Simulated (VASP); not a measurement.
**Sc: single point with PBE**

Crystal: Sc.

```
Sc
1.0
     0.00000    2.62716    2.62716
     2.62716    0.00000    2.62716
     2.62716    2.62716    0.00000
Sc
2
Direct
  0.87500 0.87500 0.87500
  0.12500 0.12500 0.12500
```

This isn't the form of Sc at room conditions, which is hcp.

```json
{
  "Program": "VASP 6.6.1",
  "Task": "single point",
  "Functional": "PBE",
  "Potentials or basis": "VASP PAW PBE potentials, release 64 (Sc_sv)",
  "Cutoff": "520 eV",
  "k mesh": "12 × 12 × 12",
  "Occupations": "fermi-dirac, width 0.08 eV",
  "Spin": "no spin polarisation",
  "Dipole correction": "no",
  "Further INCAR settings": "ALGO = Normal; EDIFF = 1e-06; NBANDS = 18"
}
```

```yaml
Pressure: 16.0 GPa
Band_gap_on_the_k_mesh: zero (bands 11 and 12 overlap by 1.59 eV)
```

Levels at points of the mesh, in eV from the Fermi level:
```
           k point  band 8  band 9  band 10  band 11  band 12  band 13  band 14  band 15
(0.00, 0.00, 0.00)  -27.18   -5.06    -1.02    -1.02     0.38     0.38     0.38     2.82
(0.50, 0.00, 0.00)  -26.89   -2.09    -1.17    -1.00    -1.00     0.17     0.17     1.83
(0.50, 0.50, 0.00)  -26.59   -2.79    -2.79     0.28     0.28     1.99     1.99     2.20
```

It took 63 s on 1 thread of Oxide Virtual Turin-like Processor (shared host), peak memory 0.15 GiB.

Caveat: the cell stands under pressure.
